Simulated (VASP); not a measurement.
Write the native input for VASP 6.6.1 that does the following.

```yaml
Task: single point
Functional: PBE
Potentials_or_basis: VASP PAW PBE potentials, release 64 (Na_pv)
Cutoff: 520 eV
k_mesh: 13 × 13 × 4
Occupations: fermi-dirac, width 0.1 eV
Spin: no spin polarisation
Dipole_correction: no
Further_INCAR_settings: ALGO = Normal; EDIFF = 1e-07; NBANDS = 22
```

The structure of Na lies in POSCAR:

```
Na
1.0
    3.7492943413      0.0000000000      0.0000000000
   -1.8746471706      3.2469841458      0.0000000000
    0.0000000000      0.0000000000     12.1797285317
Na
4
Direct
    0.0000000000      0.0000000000      1.0000000000
    0.0000000000      0.0000000000      0.5000000000
    0.3333333333      0.6666666667      0.2500000000
    0.6666666667      0.3333333333      0.7500000000
```

This isn't the form of Na at room conditions, which is bcc.

One way to write it, as run:

INCAR

```
ALGO     = Normal         # electronic algorithm
EDIFF    = 1E-7           # SCF threshold, eV
ENCUT    = 520            # plane-wave cutoff, eV
GGA      = PE             # functional
ISIF     = 2              # what is computed and relaxed
ISMEAR   = -1             # smearing method
LASPH    = T              # aspherical terms in the spheres
LCHARG   = T              # write CHGCAR
LELF     = T              # ELF
LREAL    = F              # projectors in reciprocal space
LVHAR    = T            
LWAVE    = F              # write WAVECAR
NBANDS   = 22             # bands
NELM     = 100            # most SCF steps
PREC     = Accurate       # precision mode
SIGMA    = 0.1            # smearing width, eV
```

KPOINTS

```
k-points
0
Gamma
  13 13 4
```

Potentials or basis: VASP PAW PBE potentials, release 64 (Na_pv).

Command:

```sh
$ cat potpaw_PBE.64/Na_pv/POTCAR > POTCAR
$ mpirun -np 1 vasp_std > vasp.out
```

Results of the run:

The pressure is 0.0 GPa and the band gap on the k mesh is zero (bands 14 and 15 overlap by 3.81 eV).

It took 70 s on 1 thread of Intel(R) Xeon(R) 6975P-C (Granite Rapids), with other jobs on the host, peak memory 0.33 GiB.
